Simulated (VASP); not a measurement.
Runs of VASP 6.6.1 on NaCl. The structure is that of space group Fm-3m (No. 225), or close to it. The cells are those of the table. 

```csv
task,cell,k mesh,gap on the mesh (eV),pressure (GPa)
single point,"a = 3.455 Å, angles 60.0°, 2 atoms",8 × 8 × 8,7.73,29.7
relaxation of cell and atoms,"relaxed to 30 GPa from a = 3.974 Å, angles 60.0°, 2 atoms",8 × 8 × 8,7.73,30.0
single point,"a = 3.278 Å, angles 60.0°, 2 atoms",12 × 12 × 12,(c),59.7
single point,"a = 3.965 Å, angles 60.0°, 2 atoms",12 × 12 × 12,5.99,(b)
single point,"a = 3.354 Å, angles 60.0°, 2 atoms",12 × 12 × 12,7.38,(a)
single point,"a = 3.742 Å, angles 60.0°, 2 atoms",12 × 12 × 12,6.84,6.9
```

Alike in all rows: level r2SCAN; potentials or basis VASP PAW PBE potentials, release 64 (Na_pv, Cl); no spin polarisation; cutoff (eV) 550; smearing gaussian 0.02 eV.

**Question.** Estimate the missing entries.

**Answer.** (a) 44.9; (b) -0.2; (c) 7.06.

Caveats: the PAW data sets were made with another functional, which shifts forces and pressure a little; the cell stands under pressure (at least some runs); the cell is relaxed towards a set pressure, so the run minimises the enthalpy, not the energy (at least some runs).

A k mesh can miss the band edges.

Wall-clock times with 2 atoms in the input: r2SCAN single point (5 runs), 43 s to 4.3 min each; r2SCAN cell relaxation, 15 min. They ran on one MPI rank of various AMD EPYC and Intel Xeon processors. Launch command: `mpirun -np 1 vasp_std > vasp.out`. The times give a sense of scale, and aren't a controlled comparison. The hosts were shared, so the times are rough.
